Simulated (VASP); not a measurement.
Input of a VASP 6.6.1 run:

Contents of INCAR:

```
ALGO = Normal
EDIFF = 1E-6
ENCUT = 600
GGA = PE
GGA_COMPAT = F
ISIF = 2
ISMEAR = 0
LASPH = T
LCHARG = F
LREAL = F
LWAVE = F
NBANDS = 11
NELM = 120
PREC = Accurate
SIGMA = 0.001
```

Contents of KPOINTS:

```
k-points
0
Gamma
  6 6 6
```

POSCAR

```
Mg2Si
1.0
    0.0000000000      3.1689705500      3.1689705500
    3.1689705500      0.0000000000      3.1689705500
    3.1689705500      3.1689705500      0.0000000000
Mg Si
2 1
Direct
    0.2500000000      0.2500000000      0.2500000000
    0.7500000000      0.7500000000      0.7500000000
    0.0000000000      0.0000000000      0.0000000000
```

Potentials or basis: VASP PAW PBE potentials, release 64 (Mg, Si).

Command:

```bash
$ cat potpaw_PBE.64/Mg/POTCAR potpaw_PBE.64/Si/POTCAR > POTCAR
$ mpirun -np 1 vasp_std > vasp.out
```

(1) Estimate the pressure.

(2) Predict the band gap on the k mesh.

Results:

(1) 0.6 GPa.

(2) 0.19 eV (least direct gap 1.91 eV).

Caveat: semilocal functionals underestimate gaps, and a narrow one can read as zero.

Run time: the PBE single point behind this (3 atoms in its input) took 12 s of wall time on one MPI rank of Intel Xeon 8259CL. The host was shared with other jobs.
